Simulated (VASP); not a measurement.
## NaLu: single point with PBE

NaLu:

```
CELL_PARAMETERS angstrom
3.17481 0.00000 0.00000
0.00000 3.17481 0.00000
0.00000 0.00000 12.90799
ATOMIC_POSITIONS crystal
Na 0.50000 0.50000 0.50000
Na 0.00000 0.00000 0.00000
Lu 0.50000 0.50000 0.23346
Lu 0.50000 0.50000 0.76654
```

- Program: VASP 6.6.1
- Task: single point
- Functional: PBE
- Potentials or basis: VASP PAW PBE potentials, release 64 (Na_pv, Lu)
- Cutoff: 520 eV
- k mesh: 14 × 14 × 4
- Occupations: gaussian, width 0.1 eV
- Spin: no spin polarisation
- Dipole correction: no
- Further INCAR settings: ALGO = Fast; EDIFF = 1e-06; NBANDS = 40

The pressure is -0.1 GPa and the band gap on the k mesh is zero (bands 32 and 33 overlap by 1.18 eV).

Levels at points of the mesh, in eV from the Fermi level:
```
           k point  band 29  band 30  band 31  band 32  band 33  band 34  band 35  band 36
(0.00, 0.00, 0.00)    -4.99    -4.62    -2.61    -1.54    -0.39    -0.24    -0.24     0.32
(0.50, 0.00, 0.00)    -1.76    -1.51    -0.95    -0.49    -0.09     0.48     0.57     1.12
(0.50, 0.50, 0.00)    -1.46    -1.43     0.74     0.74     0.91     0.91     1.76     2.42
(0.00, 0.00, 0.50)    -4.90    -4.75    -2.15    -2.11    -0.24    -0.24    -0.18     0.27
(0.50, 0.00, 0.50)    -1.70    -1.58    -0.88    -0.68     0.23     0.28     0.58     0.94
(0.50, 0.50, 0.50)    -1.46    -1.44     0.78     0.78     0.87     0.87     1.84     2.27
```

Wall time 17 min on 1 thread of AMD EPYC 9R45 (Zen 5) (shared host), peak memory 0.55 GiB.

Caveat: spin-orbit coupling is left out, which moves the levels of the heavy elements.
